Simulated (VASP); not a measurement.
Set up this calculation in VASP 6.6.1, as the native input.

```
Task                   : single point
Functional             : PBE
Potentials or basis    : VASP PAW PBE potentials, release 64 (Tl_d)
Cutoff                 : 520 eV
k mesh                 : 8 × 8 × 5
Occupations            : fermi-dirac, width 0.1 eV
Spin                   : no spin polarisation
Dipole correction      : no
Further INCAR settings : ALGO = Normal; EDIFF = 1e-06; NBANDS = 20
```

The structure of Tl lies in POSCAR:

```
Tl
1.0
    3.5391415286      0.0000000000      0.0000000000
   -1.7695707643      3.0649864714      0.0000000000
    0.0000000000      0.0000000000      5.8172153095
Tl
2
Direct
    0.3333333333      0.6666666667      0.2500000000
    0.6666666667      0.3333333333      0.7500000000
```

These files were run (other wordings do the same):

INCAR

```
PREC = Accurate
ENCUT = 520
EDIFF = 1E-6
ISMEAR = -1
SIGMA = 0.1
LREAL = False
LASPH = True
NELM = 100
ALGO = Normal
ISIF = 2
LWAVE = False
LCHARG = False
GGA = PE
NBANDS = 20
```

KPOINTS

```
regular mesh
0
Gamma
  8 8 5
```

Potentials or basis: VASP PAW PBE potentials, release 64 (Tl_d).

Run with:

```bash
$ cat potpaw_PBE.64/Tl_d/POTCAR > POTCAR
$ mpirun -np 1 vasp_std > vasp.out
```

Results of the run:

* Pressure: -0.1 GPa
* Band gap on the k mesh: zero (band 13 reaches 7.29 eV, above the bottom of band 14 at 4.04 eV)

Caveat: spin-orbit coupling is left out, which moves the levels of the heavy elements.

Wall time 18 s on 1 thread of Intel(R) Xeon(R) Platinum 8488C (Sapphire Rapids) (shared host), peak memory 0.19 GiB.
